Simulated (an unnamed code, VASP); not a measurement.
CoPdO2 in VASP and in the unnamed code

```
Co Pd O
1.0
     1.43309    0.82739    5.94442
    -1.43309    0.82739    5.94442
     0.00000   -1.65478    5.94442
Co Pd O
1 1 2
Direct
  0.50000 0.50000 0.50000
  0.00000 0.00000 0.00000
  0.11229 0.11229 0.11229
  0.88771 0.88771 0.88771
```

Alike in both runs: functional PBE; k mesh 18 × 18 × 18; occupations gaussian, width 0.1 eV; no spin polarisation; Hubbard terms Co d U = 3.32 eV.

The unnamed code relaxed the structure, and its values are those at the end. VASP's run is a single point on that final structure, the one shown.

|  | VASP | unnamed code |
| --- | --- | --- |
| version | VASP 6.6.1 | unnamed code |
| potentials or method | VASP PAW PBE potentials, release 64 (Co, Pd, O) | scalar-relativistic, plane waves, PAW |
| plane-wave cutoff (eV) | 520 | 420 |
| valence electrons in the cell | 31 | 47 |

The unnamed code gave:

* gap on the k mesh at the Fermi level (eV): none
* pressure (GPa): 0.0
* rms of the force components (eV/Å): 0.000

What did VASP give for the same quantities?

gap on the k mesh at the Fermi level (eV): none; pressure (GPa): -1.2; rms of the force components (eV/Å): 0.029.

The programs project onto different local orbitals, so the same U acts differently, and such runs can settle in different states. A gap of «none» marks a metal or a gap that the smearing closes. VASP's potentials hold 31 valence electrons a cell and the unnamed code's 47, so a difference there can come from the potentials and not from the codes. The unnamed code's warnings: filled band counts differ across k points.

Run times:

- unnamed code: 38 s of wall time on 2 threads of an AMD EPYC 9R45 (Zen 5), started by `dft run input.yaml --threads 2 --pin off --max-ram 5120MiB --backend cpu --events-out ev --progress --plain --runs-dir out`.

Each run was timed once on a shared host, so it is rough. The unnamed code's time covers its whole relaxation, of 4 steps. The unnamed code was a development build. These times show the scale of the cost.
